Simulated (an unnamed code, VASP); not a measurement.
## Two plane-wave programs on V

```xyz
3
Lattice="4.5114 0.0000 0.0000 -2.2557 3.9069 0.0000 0.0000 0.0000 2.4215" Properties=species:S:1:pos:R:3 pbc="T T T"
V     2.2557    3.9069    0.0000
V     0.0000    2.6046    1.2107
V     2.2557    1.3023    1.2107
```

Alike in both runs: task single point; functional PBE; k mesh 11 × 11 × 17; occupations fermi-dirac, width 0.1 eV; no spin polarisation.

|  | VASP | unnamed code |
| --- | --- | --- |
| version | VASP 6.6.1 | unnamed code |
| potentials or method | VASP PAW PBE potentials, release 64 (V_sv) | plane waves (420 eV) with PAW, scalar-relativistic |
| plane-wave cutoff (eV) | 520 | 420 |
| valence electrons in the cell | 39 | 39 |

|  | VASP | unnamed code | unnamed code less VASP |
| --- | --- | --- | --- |
| pressure (GPa) | -6.2 | -6.4 | -0.23 |
| traceless stress, the component that is largest in VASP (GPa) | 0.09 | -0.07 | -0.160 |

With one functional, cell and mesh, what is left measures potentials, basis and numerics.
